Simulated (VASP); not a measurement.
# YbBi2BrF4: single point with PBE+U

The system is YbBi2BrF4.

```
Br Bi F Yb
1.0
     3.97690    0.00000    0.00000
     0.00000    3.97690    0.00000
     0.00000    0.00000    9.43362
Br Bi F Yb
1 2 4 1
Direct
  0.00000 0.00000 0.50000
  0.50000 0.50000 0.72930
  0.50000 0.50000 0.27070
  0.50000 0.00000 0.85100
  0.00000 0.50000 0.85100
  0.50000 0.00000 0.14900
  0.00000 0.50000 0.14900
  0.00000 0.00000 0.00000
```

| Property | Result |
| --- | --- |
| Program | VASP 6.6.1 |
| Task | single point |
| Functional | PBE |
| Potentials or basis | VASP PAW PBE potentials, release 64 (Br, Bi_d, F, Yb) |
| Cutoff | 600 eV |
| k mesh | 6 × 6 × 3 |
| Occupations | fermi-dirac, width 0.1 eV |
| Spin | no spin polarisation |
| Hubbard terms | Yb f U = 5.51 eV |

```json
{
  "Pressure": "12.3 GPa",
  "Largest force": "3.815 eV/Å",
  "Band gap on the k mesh": "zero (an odd number of electrons rules out a gap without spin polarisation)"
}
```

Forces in eV/Å, atoms in the order of the input:
```
Br   0.000  0.000  0.000
Bi   0.000  0.000 -3.815
Bi   0.000  0.000  3.815
F    0.000  0.000  1.410
F    0.000  0.000  1.410
F    0.000  0.000 -1.410
F    0.000  0.000 -1.410
Yb   0.000  0.000  0.000
```

Stress tensor (GPa, compression positive):
```
14.55  0.00  0.00
 0.00 14.55  0.00
 0.00  0.00  7.70
```

Levels at points of the mesh, in eV from the Fermi level:
```csv
k point,band 40,band 41,band 42,band 43,band 44,band 45,band 46,band 47,band 48,band 49
"(0.00, 0.00, 0.00)",-1.41,-1.39,-1.38,-1.38,-1.38,0.37,1.70,1.70,2.30,2.30
"(0.50, 0.00, 0.00)",-1.41,-1.41,-1.38,-1.37,-0.96,0.53,0.82,1.02,1.85,2.28
"(0.50, 0.50, 0.00)",-1.41,-1.41,-1.40,-1.34,-0.51,-0.51,0.57,0.69,0.69,1.75
```

Eigenvalues of the final occupation matrices:
```
    site  spin  trace                         eigenvalues
site 8 f     1   6.96  0.99 0.99 0.99 0.99 0.99 0.99 1.00
site 8 f     2   6.96  0.99 0.99 0.99 0.99 0.99 0.99 1.00
```

Run time: 7.3 min on 1 thread of Intel Xeon 8481C, with other jobs on the host, peak memory 0.41 GiB.

Caveat: the stress differs along the axes, from 8 to 15 GPa; spin-orbit coupling is left out, which moves the levels of the heavy elements; an odd number of electrons without spin polarisation forces a metal; a magnetic or distorted state may lie lower; U without spin polarisation on a metal has little footing. Spin polarisation is off, so any magnetic state and its effect on volume and gap are missing.
